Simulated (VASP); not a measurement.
Here is a VASP 6.6.1 calculation.

INCAR

```
ALGO = Normal
EDIFF = 1E-7
ENCUT = 520
GGA = PS
ISIF = 2
ISMEAR = 0
LASPH = True
LCHARG = True
LELF = True
LREAL = False
LVHAR = True
LWAVE = False
NBANDS = 18
NELM = 100
PREC = Accurate
SIGMA = 0.15
```

File KPOINTS:

```
k-points
0
Gamma
  20 20 20
```

The input POSCAR:

```
Si2Mo
1.0
   -1.6189606113      1.5711095587      3.9106920018
    1.6189606113     -1.5711095587      3.9106920018
    1.6189606113      1.5711095587     -3.9106920018
Si Mo
2 1
Direct
    0.3350596647      0.3350596647      0.0000000000
    0.6649403353      0.6649403353      0.0000000000
    0.0000000000      0.0000000000      0.0000000000
```

Potentials or basis: VASP PAW PBE potentials, release 64 (Si, Mo_sv).

Run with:

```bash
$ cat potpaw_PBE.64/Si/POTCAR potpaw_PBE.64/Mo_sv/POTCAR > POTCAR
$ mpirun -np 1 vasp_std > vasp.out
```

Task: What does it give for the band gap on the k mesh?

Result: Zero (bands 11 and 12 overlap by 0.86 eV).

Task: What does it give for the pressure?

Result: 0.5 GPa.

Stress tensor (GPa, compression positive):
```
-3.89  0.00  0.00
 0.00  4.88  0.00
 0.00  0.00  0.39
```

Caveat: the cell differs from its parent crystal (strain +0.0150 x Voigt [1, -1, 0, 0, 0, 0]); the stress differs along the axes, from -4 to 5 GPa; the PAW data sets were made with another functional, which shifts forces and pressure a little.

Run time: the PBEsol single point behind this (3 atoms in its input) took 29 min on one MPI rank of Intel Xeon Platinum 8259CL (Skylake/Cascade Lake). The host was shared with other jobs, which can slow a run.
